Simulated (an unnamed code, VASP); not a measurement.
**One calculation of GaSb, two programs**

Contents of INCAR:

```
SYSTEM = GaSb
PREC     = Accurate       ! precision mode
ENCUT    = 520            ! plane-wave cutoff, eV
EDIFF    = 1E-6           ! SCF threshold, eV
ISMEAR   = 0              ! smearing method
SIGMA    = 0.15           ! smearing width, eV
LREAL    = .FALSE.        ! projectors in reciprocal space
LASPH    = .TRUE.         ! aspherical terms in the spheres
NELM     = 60             ! most SCF steps
ALGO     = Normal         ! electronic algorithm
ISIF     = 2              ! what is computed and relaxed
LWAVE    = .FALSE.        ! write WAVECAR
LCHARG   = .TRUE.         ! write CHGCAR
GGA      = PE             ! functional
LELF     = .TRUE.         ! ELF
LVHAR    = .TRUE.       
NBANDS   = 16             ! bands
```

File KPOINTS:

```
Automatic mesh
0
G
  16 16 16
  0 0 0
```

Contents of POSCAR:

```
GaSb
1.0
    0.0000000000      3.1069206317      3.1845936475
    3.1069206317      0.0000000000      3.1845936475
    3.1069206317      3.1069206317      0.0000000000
Ga Sb
1 1
Direct
    0.0000000000      0.0000000000      0.0000000000
    0.7500000000      0.7500000000      0.7500000000
```

Input for the unnamed code:

```yaml
crystal:
  lattice:
    - [0.0, 3.1069206317, 3.1845936475]
    - [3.1069206317, 0.0, 3.1845936475]
    - [3.1069206317, 3.1069206317, 0.0]
  atoms:
    - { symbol: Ga, position: [0.0, 0.0, 0.0] }
    - { symbol: Sb, position: [0.75, 0.75, 0.75] }
basis:
  ecutwfc: 420
kpoints:
  mp_grid: { grid: [16, 16, 16] }
hamiltonian:
  xc: pbe
scf:
  occupations: { method: gaussian, width: 0.15 }
output:
  forces: true
  stress: true
  eigenvalues: true
```

Change from the starting cell: strain +0.000 along x and y, +0.025 along z, atoms carried along.

Alike in both runs: task single point; functional PBE; k mesh 16 × 16 × 16; occupations gaussian, width 0.15 eV; no spin polarisation.

|  | VASP | unnamed code |
| --- | --- | --- |
| version | VASP 6.6.1 | unnamed code |
| potentials or method | VASP PAW PBE potentials, release 64 (Ga_d, Sb) | scalar-relativistic, plane waves, PAW |
| plane-wave cutoff (eV) | 520 | 420 |
| valence electrons in the cell | 18 | 28 |

|  | VASP | unnamed code | unnamed code less VASP |
| --- | --- | --- | --- |
| gap on the k mesh at the Fermi level (eV) | none | none | - |
| pressure (GPa) | -1.0 | -1.0 | -0.07 |
| traceless stress, the component that is largest in VASP (GPa) | -0.70 | -0.70 | -0.002 |

A gap of «none» marks a metal or a gap that the smearing closes. The functional is the same, so the differences come from potentials, cutoffs and numerics. VASP's potentials hold 18 valence electrons a cell and the unnamed code's 28, so a difference there can come from the potentials and not from the codes.

Neither program's run includes spin-orbit coupling.

How long it took:

- unnamed code: 39 s of wall time on 2 threads of an Intel Xeon at 2.5 GHz (Skylake/Cascade Lake), started by `dft run input.yaml --threads 2 --pin off --max-ram 5120MiB --backend cpu --events-out ev --progress --plain --runs-dir out`.

Each time is that of a single run on a shared host, so it is rough. A time includes anything else that the run computed. The unnamed code was a development build.
